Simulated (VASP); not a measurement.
# Si4Ni2Cl in VASP: a series of runs, part 3 of 3

VASP 6.6.1. The steps go on from the part before.

### Step 4. Single point, PBE+D3(BJ)

File INCAR:

```
SYSTEM = Si4Ni2Cl
  PREC = Accurate
  ENCUT = 520
  EDIFF = 1E-6
  ISMEAR = 0
  SIGMA = 0.1
  LREAL = .False.
  LASPH = .True.
  NELM = 80
  ALGO = Normal
  ISIF = 2
  LWAVE = .False.
  LCHARG = .False.
  LDIPOL = .True.
  IDIPOL = 3
  DIPOL = 0.5 0.5 0.322
  GGA = PE
  IVDW = 12
  NBANDS = 30
```

File KPOINTS:

```
regular mesh
0
Gamma
  9 9 1
  0 0 0
```

File POSCAR:

```
Si4Ni2Cl
1.0
    3.8050033500      0.0000000000      0.0000000000
   -1.9025016750      3.2952295626      0.0000000000
    0.0000000000      0.0000000000     21.9577179380
Si Ni Cl
4 2 1
Direct
    0.0000000000      0.0000000000      0.1821682932
    0.3333333333      0.6666666667      0.2529127174
    0.6666666667      0.3333333333      0.3239192436
    0.0000000000      0.0000000000      0.3897362177
    0.6666666667      0.3333333333      0.2175405053
    0.3333333333      0.6666666667      0.3579573843
    0.6666666667      0.3333333333      0.5309166449
```

Potentials or basis: VASP PAW PBE potentials, release 64 (Si, Ni, Cl).

The run is started by

```console
$ cat potpaw_PBE.64/Si/POTCAR potpaw_PBE.64/Ni/POTCAR potpaw_PBE.64/Cl/POTCAR > POTCAR
$ mpirun -np 1 vasp_std > vasp.out
```

OUTCAR:

```text
SYSTEM = Si4Ni2Cl
   PREC = Accurate
   ENCUT = 520
   EDIFF = 1E-6
   ISMEAR = 0
   LREAL = .False.
   LASPH = .True.
   NELM = 80
   ISIF = 2
   GGA = PE
   IVDW = 12
 IVDW          = 12

 ion  position               nearest neighbor table
   1  0.000  0.000  0.182-   5 2.33   5 2.33   5 2.33   2 2.69   2 2.69   2 2.69
   2  0.333  0.667  0.253-   6 2.31   5 2.33   5 2.33   5 2.33   1 2.69   1 2.69   1 2.69   3 2.69
                             3 2.69   3 2.69
   3  0.667  0.333  0.324-   6 2.32   6 2.32   6 2.32   5 2.34   4 2.63   4 2.63   4 2.63   2 2.69
                             2 2.69   2 2.69
   4  0.000  0.000  0.390-   6 2.30   6 2.30   6 2.30   3 2.63   3 2.63   3 2.63
   5  0.667  0.333  0.218-   2 2.33   1 2.33   2 2.33   1 2.33   1 2.33   2 2.33   3 2.34
   6  0.333  0.667  0.358-   4 2.30   4 2.30   4 2.30   2 2.31   3 2.32   3 2.32   3 2.32
   7  0.667  0.333  0.531-

  LATTYP: Found a hexagonal cell.
 ALAT       =     3.8050033500
 C/A-ratio  =     5.7707486481

  Lattice vectors:

 A1 = (   3.8050033500,   0.0000000000,   0.0000000000)
 A2 = (  -1.9025016750,   3.2952295626,   0.0000000000)
 A3 = (   0.0000000000,   0.0000000000,  21.9577179380)

Analysis of symmetry for initial positions (statically):
=====================================================================
 Subroutine PRICEL returns:
 Original cell was already a primitive cell.

 Routine SETGRP: Setting up the symmetry group for a
 hexagonal supercell.

 Subroutine GETGRP returns: Found  6 space group operations
 (whereof  6 operations were pure point group operations)
 out of a pool of 24 trial point group operations.

The static configuration has the point symmetry C_3v.

Analysis of symmetry for dynamics (positions and initial velocities):
=====================================================================
 Subroutine PRICEL returns:
 Original cell was already a primitive cell.

 Routine SETGRP: Setting up the symmetry group for a
 hexagonal supercell.

 Subroutine GETGRP returns: Found  6 space group operations
 (whereof  6 operations were pure point group operations)
 out of a pool of 24 trial point group operations.

The dynamic configuration has the point symmetry C_3v.

 Subroutine INISYM returns: Found  6 space group operations
 (whereof  6 operations are pure point group operations),
 and found     1 'primitive' translations

----------------------------------------------------------------------------------------

                                     Primitive cell

  volume of cell :     275.3138

  direct lattice vectors                    reciprocal lattice vectors
     3.805003350  0.000000000  0.000000000     0.262811858  0.151734497  0.000000000
    -1.902501675  3.295229563  0.000000000     0.000000000  0.303468994  0.000000000
     0.000000000  0.000000000 21.957717938     0.000000000  0.000000000  0.045542073

  length of vectors
     3.805003350  3.805003350 21.957717938     0.303468994  0.303468994  0.045542073

  position of ions in fractional coordinates (direct lattice)
     0.000000000  0.000000000  0.182168293
     0.333333333  0.666666667  0.252912717
[... 54 lines left out ...]
  0.333333  0.222222  0.000000     12.000000
  0.333333  0.333333  0.000000      2.000000
   k-points           NKPTS =     12   k-points in BZ     NKDIM =     12   number of bands    NBANDS=     30
   number of dos      NEDOS =    301   number of ions     NIONS =      7
   total plane-waves  NPLWV = 131712
   dimension x,y,z NGX =    28 NGY =   28 NGZ =  168
   dimension x,y,z NGXF=    56 NGYF=   56 NGZF=  336
   ions per type =               4   2   1
   NGX,Y,Z   is equivalent  to a cutoff of  12.23, 12.23, 12.72 a.u.
   NGXF,Y,Z  is equivalent  to a cutoff of  24.47, 24.47, 25.44 a.u.
 SYSTEM =  Si4Ni2Cl
   PREC   = accura    normal or accurate (medium, high low for compatibility)
   ISTART =      0    job   : 0-new  1-cont  2-samecut
   ICHARG =      2    charge: 1-file 2-atom 10-const
   ISPIN  =      1    spin polarized calculation?
   LNONCOLLINEAR =      F non collinear calculations
   LSORBIT =      F    spin-orbit coupling
   LASPH  =      T    aspherical Exc in radial PAW
   ENCUT  =  520.0 eV  38.22 Ry    6.18 a.u.   7.07  7.07 40.83*2*pi/ulx,y,z
   NELM   =     80;   NELMIN=  2; NELMDL= -5     # of ELM steps
   EDIFF  = 0.1E-05   stopping-criterion for ELM
   LREAL  =      F    real-space projection
   EDIFFG = 0.1E-04   stopping-criterion for IOM
   NSW    =      0    number of steps for IOM
   IBRION =     -1    ionic relax: 0-MD 1-quasi-New 2-CG
   NFREE  =      0    steps in history (QN), initial steepest desc. (CG)
   ISIF   =      2    stress and relaxation
   ISYM   =      2    0-nonsym 1-usesym 2-fastsym
   POTIM  = 0.5000    time-step for ionic-motion
   TEBEG  =    0.0;   TEEND  =   0.0 temperature during run
   PSTRESS=    0.0 pullay stress
   NELECT =      43.0000    total number of electrons
   NUPDOWN=      -1.0000    fix difference up-down
   EMIN   =  10.00;   EMAX   =-10.00  energy-range for DOS
   EFERMI =   0.00;   METHOD = LEGACY
   ISMEAR =     0;   SIGMA  =   0.10  broadening in eV -4-tet -1-fermi 0-gaus
   EFERMI_NEDOS =   21; number of points for ismear=-14 and -15
   IALGO  =     38    algorithm
   IMIX   =      4    mixing-type and parameters
     AMIX     =   0.40;   BMIX     =  1.00
     AMIX_MAG =   1.60;   BMIX_MAG =  1.00
  volume/ion in A,a.u.               =      39.33       265.42
  Fermi-wavevector in a.u.,A,eV,Ry     =   0.881634  1.666047 10.575517  0.777279
  Thomas-Fermi vector in A             =   2.002157
   LORBIT       =      0    0 simple, 1 ext, 2 COOP (PROOUT), +10 PAW based schemes
   GGA     = PE    functional components
   LHFCALC =     F    Hartree Fock is set to
   AEXX    =    0.0000 exact exchange contribution
   IVDW    =    12    specifies the selected vdW correction
   LEPSILON=     F    determine dielectric tensor
   LRPA    =     F    only Hartree local field effects (RPA)
 non-spin polarized calculation
 Gauss-broadening in eV      SIGMA  =   0.10
  energy-cutoff  :      520.00
  volume of cell :      275.31
 maximum number of plane-waves:      7453
   NGX = 15   NGY = 15   NGZ = 81

 dipolmoment           0.000000      0.000000     -0.008493 electrons x Angstroem

 number of electron      43.0000007 magnetization

 dipolmoment           0.000000      0.000000      0.276617 electrons x Angstroem

 Free energy of the ion-electron system (eV)
  ---------------------------------------------------
  ext. energy  EPLUGINS =         0.00000000
  ---------------------------------------------------
  free energy    TOTEN  =       -34.17796182 eV

  energy without entropy =      -34.14614416  energy(sigma->0) =      -34.16205299

 E-fermi :  -1.0012     XC(G=0):  -5.0631

 val. band max:       -1.0134750707   @ k =   0.1111   0.0000   0.0000
 cond. band min:      -0.9698650290   @ k =   0.2222  -0.0000   0.0000
 fundamental gap:      0.0436100417
 Fermi energy:        -1.0012356681

 k-point     1 :       0.0000    0.0000    0.0000
  band No.  band energies     occupation
      1     -13.9703      2.00000
      2     -13.6595      2.00000
      3     -11.9564      2.00000
      4      -8.5458      2.00000
      5      -5.6802      2.00000
      6      -5.6802      2.00000
[... 385 lines left out ...]
     29       4.7940      0.00000
     30       5.2972      0.00000

------------------------ aborting loop because EDIFF is reached ----------------------------------------

 vacuum level on the upper side and lower side of the slab       (xc-potential included)         1.730        -2.141

 Edisp (eV)   -2.01011

 E8    (eV) :    -0.8678

  FORCE on cell =-STRESS in cart. coord.  units (eV):
  Direction    XX          YY          ZZ          XY          YZ          ZX
  --------------------------------------------------------------------------------------
  -------------------------------------------------------------------------------------
  Total      -3.33295    -3.33295    -2.71431     0.00000     0.00000     0.00000
  in kB     -19.39594   -19.39594   -15.79580     0.00000     0.00000     0.00000
  external pressure =      -18.20 kB  Pullay stress =        0.00 kB

 VOLUME and BASIS-vectors are now :
 -----------------------------------------------------------------------------
  energy-cutoff  :      520.00
  volume of cell :      275.31
      direct lattice vectors                 reciprocal lattice vectors
     3.805003350  0.000000000  0.000000000     0.262811858  0.151734497  0.000000000
    -1.902501675  3.295229563  0.000000000     0.000000000  0.303468994  0.000000000
     0.000000000  0.000000000 21.957717938     0.000000000  0.000000000  0.045542073

 POSITION                                       TOTAL-FORCE (eV/Angst)
 -----------------------------------------------------------------------------------
      0.00000      0.00000      4.00000        -0.000000      0.000000      0.699272
     -0.00000      2.19682      5.55339        -0.000000     -0.000000     -0.466073
      1.90250      1.09841      7.11253        -0.000000     -0.000000      0.178992
      0.00000      0.00000      8.55772         0.000000      0.000000      0.915475
      1.90250      1.09841      4.77669        -0.000000     -0.000000     -0.319720
     -0.00000      2.19682      7.85993        -0.000000      0.000000     -0.330923
      1.90250      1.09841     11.65772         0.000000      0.000000     -0.677023
 -----------------------------------------------------------------------------------
    total drift:                               -0.000000      0.000000      0.000703

  FREE ENERGIE OF THE ION-ELECTRON SYSTEM (eV)
  ---------------------------------------------------
  free  energy   TOTEN  =       -36.1880748509 eV

  energy  without entropy=      -36.1562571850  energy(sigma->0) =      -36.17216602

 vacuum level on the upper side and lower side of the slab         7.246         3.280
```

It took 2.7 min on 1 thread of Intel Xeon 6975P-C (Granite Rapids), shared host; peak memory 0.4 GiB.

What came out:

* Free energy: -36.1881 eV
* Largest force: 0.915 eV/Å
* Band gap on the k mesh: zero (an odd number of electrons rules out a gap without spin polarisation)
* Dispersion energy per atom: -0.287 eV

Forces on the atoms (eV/Å):
```
Si   0.000  0.000  0.699
Si   0.000  0.000 -0.466
Si   0.000  0.000  0.179
Si   0.000  0.000  0.915
Ni   0.000  0.000 -0.320
Ni   0.000  0.000 -0.331
Cl   0.000  0.000 -0.677
```

Levels at points of the mesh, in eV from the Fermi level:
```
           k point  band 20  band 21  band 22  band 23  band 24  band 25
(0.00, 0.00, 0.00)     0.19     1.31     1.74     1.81     1.81     2.38
```

Caveat: an odd number of electrons without spin polarisation forces a metal; a magnetic or distorted state may lie lower.

### Step 5. Single point, PBE+D3(BJ)

File INCAR:

```
  PREC = Accurate
  ENCUT = 520
  EDIFF = 1E-6
  ISMEAR = 0
  SIGMA = 0.1
  LREAL = F
  LASPH = T
  NELM = 80
  ALGO = Normal
  ISIF = 2
  LWAVE = F
  LCHARG = F
  LDIPOL = T
  IDIPOL = 3
  DIPOL = 0.5 0.5 0.322
  GGA = PE
  IVDW = 12
  NBANDS = 30
```

File KPOINTS:

```
regular mesh
0
Gamma
  9 9 1
```

POSCAR: that of step 4 with these lines changed.

```diff
@@ -14,2 +14,2 @@
     0.3333333333      0.6666666667      0.3579573843
-    0.6666666667      0.3333333333      0.5309166449
+    0.0000000000      0.0000000000      0.5309166449
```

The run is started by

```console
$ cat potpaw_PBE.64/Si/POTCAR potpaw_PBE.64/Ni/POTCAR potpaw_PBE.64/Cl/POTCAR > POTCAR
$ mpirun -np 1 vasp_std > vasp.out
```

Wall time 2.6 min (1 thread of Intel Xeon 6975P-C (Granite Rapids), shared host); peak memory 0.41 GiB.

It converged, with:

```yaml
Free_energy: -36.5969 eV
Largest_force: 1.851 eV/Å
Band_gap_on_the_k_mesh: zero (an odd number of electrons rules out a gap without spin polarisation)
Dispersion_energy_per_atom: -0.286 eV
```

Forces in eV/Å, atoms in the order of the input:
```
Si   0.000  0.000  0.601
Si   0.000  0.000 -0.454
Si   0.000  0.000  0.235
Si   0.000  0.000  1.851
Ni   0.000  0.000 -0.296
Ni   0.000  0.000 -0.531
Cl   0.000  0.000 -1.406
```

Levels at points of the mesh, in eV from the Fermi level:
```
           k point  band 20  band 21  band 22  band 23  band 24  band 25
(0.00, 0.00, 0.00)     0.19     1.46     1.88     1.88     1.88     2.44
```

Caveat: an odd number of electrons without spin polarisation forces a metal; a magnetic or distorted state may lie lower.

### Step 6. The runs side by side

| cell | gap on the mesh (eV) | largest force (eV/Å) |
| --- | --- | --- |
| as given, atomic positions A | none | 1.85 |
| as given, atomic positions B | none | 0.71 |
| as given, atomic positions C | none | 0.92 |

Alike in all rows: task single point; level PBE+D3(BJ); potentials or basis VASP PAW PBE potentials, release 64 (Si, Ni, Cl); no spin polarisation; k mesh 9 × 9 × 1; cutoff (eV) 520; smearing gaussian 0.1 eV.

Caveats: an odd number of electrons without spin polarisation forces a metal; a magnetic or distorted state may lie lower.

Total energies depend on the potentials used, so only differences within one code and one set of settings carry meaning.

The gap in the log of VASP goes by the Fermi energy; the results here count the filled bands.